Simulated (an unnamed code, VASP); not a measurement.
# One calculation of Al2Cd3P4, two programs

```
Al Cd P
1.0
     3.21271    1.85486    6.11313
    -3.21271    1.85486    6.11313
     0.00000   -3.70971    6.11313
Al Cd P
2 3 4
Direct
  0.60188 0.60188 0.60188
  0.39812 0.39812 0.39812
  0.15503 0.15503 0.15503
  0.84497 0.84497 0.84497
  0.00000 0.00000 0.00000
  0.00000 0.00000 0.50000
  0.50000 0.00000 0.00000
  0.00000 0.50000 0.00000
  0.50000 0.50000 0.50000
```

Alike in both runs: task single point; functional PBE; k mesh 3 × 3 × 3; occupations gaussian, width 0.1 eV; no spin polarisation.

```csv
,VASP,unnamed code
version,VASP 6.6.1,unnamed code
potentials or method,"VASP PAW PBE potentials, release 64 (Al, Cd, P)","scalar-relativistic, plane waves, PAW"
plane-wave cutoff (eV),520,420
valence electrons in the cell,62,86
```

```csv
,VASP,unnamed code,unnamed code less VASP
gap on the k mesh at the Fermi level (eV),none,none,-
rms of the force components (eV/Å),3.106,3.101,-0.0056
```

Atom by atom the forces differ by 0.035 eV/Å (rms over components). A gap of «none» marks a metal or a gap that the smearing closes. The functional is the same, so the differences come from potentials, cutoffs and numerics. VASP's potentials hold 62 valence electrons a cell and the unnamed code's 86, so a difference there can come from the potentials and not from the codes.

The k mesh is coarse, so the values compare programs but aren't converged.

Time and hardware:

- unnamed code: 2.6 s of wall time on 1 thread of an Intel Xeon Platinum 8488C (Sapphire Rapids), started by `dft run input.yaml --threads 1 --pin off --max-ram 2560MiB --backend cpu --events-out ev --progress --plain --runs-dir out`.

Each run was timed once on a shared host, so it is rough. A time includes anything else that the run computed. The unnamed code was a development build. These times show the scale of the cost.
